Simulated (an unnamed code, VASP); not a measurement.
## Two plane-wave programs on Al

```
CELL_PARAMETERS angstrom
2.90806 0.00000 0.00000
-1.45403 2.51846 0.00000
0.00000 0.00000 28.39887
ATOMIC_POSITIONS crystal
Al 0.66667 0.33333 0.54033
Al 0.33333 0.66667 0.61692
Al 0.00000 0.00000 0.69277
Al 0.66667 0.33333 0.77022
```

Alike in both runs: task single point; functional LDA; k mesh 15 × 15 × 1; occupations methfessel-paxton of order 1, width 0.1 eV; no spin polarisation.

```csv
,VASP,unnamed code
version,VASP 6.6.1,unnamed code
potentials or method,"VASP PAW LDA potentials, release 64 (Al), cutoff 400 eV","scalar-relativistic, plane waves, PAW"
valence electrons in the cell,12,12
```

|  | VASP | unnamed code | unnamed code less VASP |
| --- | --- | --- | --- |
| gap on the k mesh at the Fermi level (eV) | none | none | - |
| rms of the force components (eV/Å) | 0.086 | 0.084 | -0.0020 |

LDA's correlation is that of Perdew and Zunger in VASP and of Perdew and Wang (1992) in the unnamed code. Atom by atom the forces differ by 0.002 eV/Å (rms over components). A gap of «none» marks a metal or a gap that the smearing closes. The unnamed code's warnings: xc potential rough in thin density.

Run times:

- unnamed code: 1.6 s of wall time on 4 threads of an Intel Xeon 6975P-C (Granite Rapids), started by `dft run input.yaml --threads 4 --pin off --max-ram 10240MiB --backend cpu --events-out ev --progress --plain --runs-dir out`.

Each run was timed once on a host shared with other jobs, which can slow it. A time includes anything else that the run computed. The unnamed code was a development build. These times show the scale of the cost.
